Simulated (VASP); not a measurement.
Here is a VASP 6.6.1 calculation.

The input INCAR:

```
PREC     = Accurate       # precision mode
ENCUT    = 520            # plane-wave cutoff, eV
EDIFF    = 1E-6           # SCF threshold, eV
ISMEAR   = 1              # smearing method
SIGMA    = 0.1            # smearing width, eV
LREAL    = F              # projectors in reciprocal space
LASPH    = T              # aspherical terms in the spheres
NELM     = 120            # most SCF steps
ALGO     = Normal         # electronic algorithm
ISIF     = 2              # what is computed and relaxed
LWAVE    = F              # write WAVECAR
LCHARG   = F              # write CHGCAR
LDIPOL   = T            
IDIPOL   = 3            
DIPOL    = 0.5 0.5 0.715
GGA      = CA             # functional
NBANDS   = 78             # bands
GGA_COMPAT= F            
NELMDL   = -8
```

The input KPOINTS:

```
regular mesh
0
Gamma
  6 6 1
```

File POSCAR:

```
TaN
1.0
    5.3051775639      3.0629456946      0.0000000000
   -5.3051775639      3.0629456946      0.0000000000
    0.0000000000      0.0000000000     25.8136117004
N Ta
8 8
Direct
    0.3333333333      0.6666666667      0.6483457042
    0.3429385466      0.1713824573      0.6524032766
    0.8284439108      0.6570614534      0.6524032766
    0.8286175427      0.1715560892      0.6524032766
    0.6563451313      0.8281806912      0.7441025089
    0.6666666667      0.3333333333      0.7419587773
    0.1718193088      0.8281644400      0.7441025089
    0.1718355600      0.3436548687      0.7441025089
    0.5031118142      0.4968984646      0.6922844989
    0.5031015354      0.0062133496      0.6922844989
    0.9937866504      0.4968881858      0.6922844989
    1.0000000000      0.0000000000      0.6244161574
    0.8369287189      0.6738601430      0.7864936604
    0.8369314241      0.1630712811      0.7864936604
    0.3333333333      0.6666666667      0.7931491517
    0.3261398570      0.1630685759      0.7864936604
```

Potentials or basis: VASP PAW LDA potentials, release 64 (N, Ta_pv).

Command:

```bash
$ cat potpaw_LDA.64/N/POTCAR potpaw_LDA.64/Ta_pv/POTCAR > POTCAR
$ mpirun -np 1 vasp_std > vasp.out
```

(1) What does it give for the band gap on the k mesh?

(2) Predict the largest force.

## Answers

(1) zero (bands 64 and 65 overlap by 0.04 eV).

(2) 2.899 eV/Å.

Caveat: spin-orbit coupling is left out, which moves the levels of the heavy elements.

The LDA single point behind this (16 atoms in its input) took 44 min of wall time on one MPI rank of virtual AMD Turin. The host was shared with other jobs, which can slow a run.
